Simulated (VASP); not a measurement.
# SnO2 in VASP: single point with PBEsol

Aim: the single point of SnO2 with PBEsol.

Program: VASP 6.6.1. These are calculated values, not measurements. Logs are shortened: lines on timing, memory, paths and dates and some standing lists are left out, and cuts for length are marked.

### Step 1. The cell of the first run

The cell holds a slab with vacuum, 24 atoms: a = 3.212 Å, b = 6.744 Å, c = 27.730 Å, α = 90.00°, β = 90.00°, γ = 90.00°.

### Step 2. Single point, PBEsol

INCAR

```
PREC = Accurate ; ENCUT = 520
EDIFF = 1E-6 ; ISMEAR = 0
SIGMA = 0.05 ; LREAL = Auto
LASPH = True ; NELM = 80
ALGO = Normal ; ISIF = 2
LWAVE = False ; LCHARG = False
LDIPOL = True ; IDIPOL = 3
DIPOL = 0.5 0.5 0.500 ; GGA = PS
NBANDS = 122 ; KPAR = 4
```

KPOINTS

```
Automatic mesh
0
Gamma
  8 4 1
```

POSCAR

```
SnO2
1.0
    3.2120684193      0.0000000000      0.0000000000
    0.0000000000      6.7443405708      0.0000000000
    0.0000000000      0.0000000000     27.7295853126
O Sn
16 8
Direct
    0.0000000000      0.0000000000      0.2704692449
    0.5000000000      0.3062765048      0.3175863299
    0.5000000000      0.6937234952      0.3175863299
    0.0000000000      0.0000000000      0.3647034149
    0.0000000000      0.5000000000      0.3920783583
    0.5000000000      0.8062765048      0.4391954433
    0.5000000000      0.1937234952      0.4391954433
    0.0000000000      0.5000000000      0.4863125283
    0.0000000000      0.0000000000      0.5136874717
    0.5000000000      0.3062765048      0.5608045567
    0.5000000000      0.6937234952      0.5608045567
    0.0000000000      0.0000000000      0.6079216417
    0.0000000000      0.5000000000      0.6352965851
    0.5000000000      0.8062765048      0.6824136701
    0.5000000000      0.1937234952      0.6824136701
    0.0000000000      0.5000000000      0.7295307551
    0.0000000000      0.5000000000      0.3175863299
    0.5000000000      0.0000000000      0.3175863299
    0.0000000000      0.0000000000      0.4391954433
    0.5000000000      0.5000000000      0.4391954433
    0.0000000000      0.5000000000      0.5608045567
    0.5000000000      0.0000000000      0.5608045567
    0.0000000000      0.0000000000      0.6824136701
    0.5000000000      0.5000000000      0.6824136701
```

Potentials or basis: VASP PAW PBE potentials, release 64 (O, Sn_d).

The run is started by

```bash
$ cat potpaw_PBE.64/O/POTCAR potpaw_PBE.64/Sn_d/POTCAR > POTCAR
$ mpirun -np 4 vasp_std > vasp.out
```

OUTCAR:

```text
PREC = Accurate
   ENCUT = 520
   EDIFF = 1E-6
   ISMEAR = 0
   LREAL = Auto
   LASPH = True
   NELM = 80
   ISIF = 2
   GGA = PS

 ion  position               nearest neighbor table
   1  0.000  0.000  0.270-  18 2.07  18 2.07
   2  0.500  0.306  0.318-  18 2.07  17 2.07  17 2.07
   3  0.500  0.694  0.318-  18 2.07  17 2.07  17 2.07
   4  0.000  0.000  0.365-  19 2.07  18 2.07  18 2.07
   5  0.000  0.500  0.392-  17 2.07  20 2.07  20 2.07
   6  0.500  0.806  0.439-  20 2.07  19 2.07  19 2.07
   7  0.500  0.194  0.439-  20 2.07  19 2.07  19 2.07
   8  0.000  0.500  0.486-  21 2.07  20 2.07  20 2.07
   9  0.000  0.000  0.514-  19 2.07  22 2.07  22 2.07
  10  0.500  0.306  0.561-  22 2.07  21 2.07  21 2.07
  11  0.500  0.694  0.561-  22 2.07  21 2.07  21 2.07
  12  0.000  0.000  0.608-  23 2.07  22 2.07  22 2.07
  13  0.000  0.500  0.635-  21 2.07  24 2.07  24 2.07
  14  0.500  0.806  0.682-  24 2.07  23 2.07  23 2.07
  15  0.500  0.194  0.682-  24 2.07  23 2.07  23 2.07
  16  0.000  0.500  0.730-  24 2.07  24 2.07
  17  0.000  0.500  0.318-   5 2.07   3 2.07   2 2.07   2 2.07   3 2.07  20 3.74  20 3.74  18 3.74
                            18 3.74  18 3.74  18 3.74
  18  0.500  0.000  0.318-   2 2.07   3 2.07   4 2.07   4 2.07   1 2.07   1 2.07  19 3.74  19 3.74
                            17 3.74  17 3.74  17 3.74  17 3.74
  19  0.000  0.000  0.439-   4 2.07   9 2.07   7 2.07   6 2.07   6 2.07   7 2.07  18 3.74  22 3.74
                            18 3.74  22 3.74  20 3.74  20 3.74  20 3.74  20 3.74
  20  0.500  0.500  0.439-   6 2.07   7 2.07   8 2.07   8 2.07   5 2.07   5 2.07  17 3.74  21 3.74
                            17 3.74  21 3.74  19 3.74  19 3.74  19 3.74  19 3.74
  21  0.000  0.500  0.561-   8 2.07  13 2.07  11 2.07  10 2.07  10 2.07  11 2.07  20 3.74  24 3.74
                            20 3.74  24 3.74  22 3.74  22 3.74  22 3.74  22 3.74
  22  0.500  0.000  0.561-  10 2.07  11 2.07   9 2.07   9 2.07  12 2.07  12 2.07  19 3.74  23 3.74
                            19 3.74  23 3.74  21 3.74  21 3.74  21 3.74  21 3.74
  23  0.000  0.000  0.682-  12 2.07  14 2.07  15 2.07  14 2.07  15 2.07  22 3.74  22 3.74  24 3.74
                            24 3.74  24 3.74  24 3.74
  24  0.500  0.500  0.682-  14 2.07  15 2.07  13 2.07  13 2.07  16 2.07  16 2.07  21 3.74  21 3.74
                            23 3.74  23 3.74  23 3.74  23 3.74

  LATTYP: Found a simple orthorhombic cell.
 ALAT       =     3.2120684193
 B/A-ratio  =     2.0996877060
 C/A-ratio  =     8.6329373142

  Lattice vectors:

 A1 = (   3.2120684193,   0.0000000000,   0.0000000000)
 A2 = (   0.0000000000,   6.7443405708,   0.0000000000)
 A3 = (   0.0000000000,   0.0000000000,  27.7295853126)

Analysis of symmetry for initial positions (statically):
=====================================================================
 Subroutine PRICEL returns:
 Original cell was already a primitive cell.

 Routine SETGRP: Setting up the symmetry group for a
 simple orthorhombic supercell.

 Subroutine GETGRP returns: Found  8 space group operations
 (whereof  4 operations were pure point group operations)
 out of a pool of  8 trial point group operations.

The static configuration has the point symmetry C_2v.
 The point group associated with its full space group is D_2h.

Analysis of symmetry for dynamics (positions and initial velocities):
=====================================================================
 Subroutine PRICEL returns:
 Original cell was already a primitive cell.

 Routine SETGRP: Setting up the symmetry group for a
 simple orthorhombic supercell.

 Subroutine GETGRP returns: Found  8 space group operations
 (whereof  4 operations were pure point group operations)
 out of a pool of  8 trial point group operations.

The dynamic configuration has the point symmetry C_2v.
 The point group associated with its full space group is D_2h.

 Subroutine INISYM returns: Found  8 space group operations
 (whereof  4 operations are pure point group operations),
 and found     1 'primitive' translations

----------------------------------------------------------------------------------------

                                     Primitive cell

  volume of cell :     600.7139

  direct lattice vectors                    reciprocal lattice vectors
     3.212068419  0.000000000  0.000000000     0.311325872  0.000000000  0.000000000
     0.000000000  6.744340571  0.000000000     0.000000000  0.148272465  0.000000000
     0.000000000  0.000000000 27.729585313     0.000000000  0.000000000  0.036062566

  length of vectors
[... 75 lines left out ...]

 Subroutine IBZKPT returns following result:
 ===========================================

 Found     15 irreducible k-points:

 Following reciprocal coordinates:
            Coordinates               Weight
  0.000000  0.000000  0.000000      1.000000
  0.125000  0.000000  0.000000      2.000000
  0.250000  0.000000  0.000000      2.000000
  0.375000  0.000000  0.000000      2.000000
  0.500000  0.000000  0.000000      1.000000
  0.000000  0.250000  0.000000      2.000000
  0.125000  0.250000  0.000000      4.000000
  0.250000  0.250000  0.000000      4.000000
  0.375000  0.250000  0.000000      4.000000
  0.500000  0.250000  0.000000      2.000000
  0.000000  0.500000  0.000000      1.000000
  0.125000  0.500000  0.000000      2.000000
  0.250000  0.500000  0.000000      2.000000
  0.375000  0.500000  0.000000      2.000000
  0.500000  0.500000  0.000000      1.000000
   k-points           NKPTS =     15   k-points in BZ     NKDIM =     15   number of bands    NBANDS=    122
   number of dos      NEDOS =    301   number of ions     NIONS =     24
   total plane-waves  NPLWV = 252000
   dimension x,y,z NGX =    24 NGY =   50 NGZ =  210
   dimension x,y,z NGXF=    48 NGYF=  100 NGZF=  420
   ions per type =              16   8
   NGX,Y,Z   is equivalent  to a cutoff of  12.42, 12.32, 12.59 a.u.
   NGXF,Y,Z  is equivalent  to a cutoff of  24.84, 24.65, 25.18 a.u.
 SYSTEM =  unknown system
   PREC   = accura    normal or accurate (medium, high low for compatibility)
   ISTART =      0    job   : 0-new  1-cont  2-samecut
   ICHARG =      2    charge: 1-file 2-atom 10-const
   ISPIN  =      1    spin polarized calculation?
   LNONCOLLINEAR =      F non collinear calculations
   LSORBIT =      F    spin-orbit coupling
   LASPH  =      T    aspherical Exc in radial PAW
   ENCUT  =  520.0 eV  38.22 Ry    6.18 a.u.   5.97 12.54 51.56*2*pi/ulx,y,z
   NELM   =     80;   NELMIN=  2; NELMDL= -5     # of ELM steps
   EDIFF  = 0.1E-05   stopping-criterion for ELM
   LREAL  =      T    real-space projection
   EDIFFG = 0.1E-04   stopping-criterion for IOM
   NSW    =      0    number of steps for IOM
   IBRION =     -1    ionic relax: 0-MD 1-quasi-New 2-CG
   NFREE  =      0    steps in history (QN), initial steepest desc. (CG)
   ISIF   =      2    stress and relaxation
   ISYM   =      2    0-nonsym 1-usesym 2-fastsym
   POTIM  = 0.5000    time-step for ionic-motion
   TEBEG  =    0.0;   TEEND  =   0.0 temperature during run
   PSTRESS=    0.0 pullay stress
   NELECT =     208.0000    total number of electrons
   NUPDOWN=      -1.0000    fix difference up-down
   EMIN   =  10.00;   EMAX   =-10.00  energy-range for DOS
   EFERMI =   0.00;   METHOD = LEGACY
   ISMEAR =     0;   SIGMA  =   0.05  broadening in eV -4-tet -1-fermi 0-gaus
   EFERMI_NEDOS =   21; number of points for ismear=-14 and -15
   IALGO  =     38    algorithm
   IMIX   =      4    mixing-type and parameters
     AMIX     =   0.40;   BMIX     =  1.00
     AMIX_MAG =   1.60;   BMIX_MAG =  1.00
  volume/ion in A,a.u.               =      25.03       168.91
  Fermi-wavevector in a.u.,A,eV,Ry     =   1.149582  2.172395 17.980635  1.321539
  Thomas-Fermi vector in A             =   2.286251
   LORBIT       =      0    0 simple, 1 ext, 2 COOP (PROOUT), +10 PAW based schemes
   GGA     = PS    functional components
   LHFCALC =     F    Hartree Fock is set to
   AEXX    =    0.0000 exact exchange contribution
   IVDW    =     0    specifies the selected vdW correction
   LEPSILON=     F    determine dielectric tensor
   LRPA    =     F    only Hartree local field effects (RPA)
 non-spin polarized calculation
 Gauss-broadening in eV      SIGMA  =   0.05
  energy-cutoff  :      520.00
  volume of cell :      600.71
 maximum number of plane-waves:     16264
 NGX is ok and might be reduce to    24

 number of electron     208.0000000 magnetization

 dipolmoment           0.000000      0.000000      0.000000 electrons x Angstroem

 Free energy of the ion-electron system (eV)
  ---------------------------------------------------
  ext. energy  EPLUGINS =         0.00000000
  ---------------------------------------------------
  free energy    TOTEN  =      -154.54096516 eV

  energy without entropy =     -154.54096509  energy(sigma->0) =     -154.54096513

 E-fermi :  -0.2106     XC(G=0):  -6.0140

 val. band max:       -0.3842214981   @ k =   0.3750   0.0000   0.0000
 cond. band min:      -0.0505850278   @ k =   0.0000   0.0000   0.0000
 fundamental gap:      0.3336364703
 Fermi energy:        -0.2106083614

 k-point     1 :       0.0000    0.0000    0.0000
  band No.  band energies     occupation
      1     -22.5751      2.00000
      2     -22.5749      2.00000
      3     -21.9224      2.00000
      4     -21.8774      2.00000
      5     -21.8541      2.00000
      6     -21.8541      2.00000
[... 1774 lines left out ...]
    115       6.0399      0.00000
    116       6.0399      0.00000
 [bands above 116 left out]

------------------------ aborting loop because EDIFF is reached ----------------------------------------

 vacuum level on the upper side and lower side of the slab       (xc-potential included)        -0.133        -0.133

  FORCE on cell =-STRESS in cart. coord.  units (eV):
  Direction    XX          YY          ZZ          XY          YZ          ZX
  --------------------------------------------------------------------------------------
  -------------------------------------------------------------------------------------
  Total       -5.1836475      6.3679647     -0.4520040      0.0000000      0.0000000      0.0000000
  in kB      -13.8254216     16.9841404     -1.2055498      0.0000000      0.0000000      0.0000000
  external PRESSURE =       0.6510563 kB  Pullay stress =       0.0000000 kB

 VOLUME and BASIS-vectors are now :
 -----------------------------------------------------------------------------
  energy-cutoff  :      520.00
  volume of cell :      600.71
      direct lattice vectors                 reciprocal lattice vectors
     3.212068419  0.000000000  0.000000000     0.311325872  0.000000000  0.000000000
     0.000000000  6.744340571  0.000000000     0.000000000  0.148272465  0.000000000
     0.000000000  0.000000000 27.729585313     0.000000000  0.000000000  0.036062566

 POSITION                                       TOTAL-FORCE (eV/Angst)
 -----------------------------------------------------------------------------------
      0.00000      0.00000      7.50000         0.000000      0.000000      1.034115
      1.60603      2.06563      8.80654         0.000000      1.435330     -0.665081
      1.60603      4.67871      8.80654         0.000000     -1.435330     -0.665081
      0.00000      0.00000     10.11307         0.000000      0.000000      1.077505
      0.00000      3.37217     10.87217         0.000000      0.000000     -0.461256
      1.60603      5.43780     12.17871         0.000000     -0.186171      0.014187
[... 16 lines left out ...]
      0.00000      0.00000     18.92305         0.000000      0.000000     -1.863141
      1.60603      3.37217     18.92305         0.000000      0.000000      2.447224
 -----------------------------------------------------------------------------------
    total drift:                                0.000000      0.000000      0.000000

  FREE ENERGIE OF THE ION-ELECTRON SYSTEM (eV)
  ---------------------------------------------------
  free  energy   TOTEN  =      -154.5409651596 eV

  energy  without entropy=     -154.5409650939  energy(sigma->0) =     -154.54096513

 vacuum level on the upper side and lower side of the slab         6.437         6.437
```

Wall time 7.3 min (4 MPI ranks of Intel Xeon Platinum 8488C (Sapphire Rapids), shared host); peak memory 0.97 GiB.

Results:

```yaml
Free_energy: -154.5410 eV
Largest_force: 2.447 eV/Å
Band_gap_on_the_k_mesh: 0.33 eV (least direct gap 0.40 eV)
```

Forces on the atoms (eV/Å):
```
O    0.000  0.000  1.034
O    0.000  1.435 -0.665
O    0.000 -1.435 -0.665
O    0.000  0.000  1.078
O    0.000  0.000 -0.461
O    0.000 -0.186  0.014
O    0.000  0.186  0.014
O    0.000  0.000 -0.056
O    0.000  0.000  0.056
O    0.000 -0.186 -0.014
O    0.000  0.186 -0.014
O    0.000  0.000  0.461
O    0.000  0.000 -1.078
O    0.000  1.435  0.665
O    0.000 -1.435  0.665
O    0.000  0.000 -1.034
Sn   0.000  0.000  1.863
Sn   0.000  0.000 -2.447
Sn   0.000  0.000 -0.163
Sn   0.000  0.000  0.328
Sn   0.000  0.000  0.163
Sn   0.000  0.000 -0.328
Sn   0.000  0.000 -1.863
Sn   0.000  0.000  2.447
```

Levels at points of the mesh, in eV from the valence-band top:
| k point | band 102 | band 103 | band 104 | band 105 | band 106 | band 107 |
| --- | --- | --- | --- | --- | --- | --- |
| (0.00, 0.00, 0.00) | -0.43 | -0.09 | -0.07 | 0.33 | 0.55 | 1.65 |
| (0.50, 0.00, 0.00) | -0.25 | -0.01 | -0.01 | 2.07 | 2.07 | 4.15 |
| (0.00, 0.50, 0.00) | -0.41 | -0.30 | -0.30 | 1.07 | 1.07 | 2.85 |
| (0.50, 0.50, 0.00) | -0.22 | -0.06 | -0.06 | 2.16 | 2.16 | 5.11 |

Caveat: semilocal functionals underestimate gaps, and a narrow one can read as zero; the PAW data sets were made with another functional, which shifts forces and pressure a little; spin-orbit coupling is left out, which moves the levels of the heavy elements.
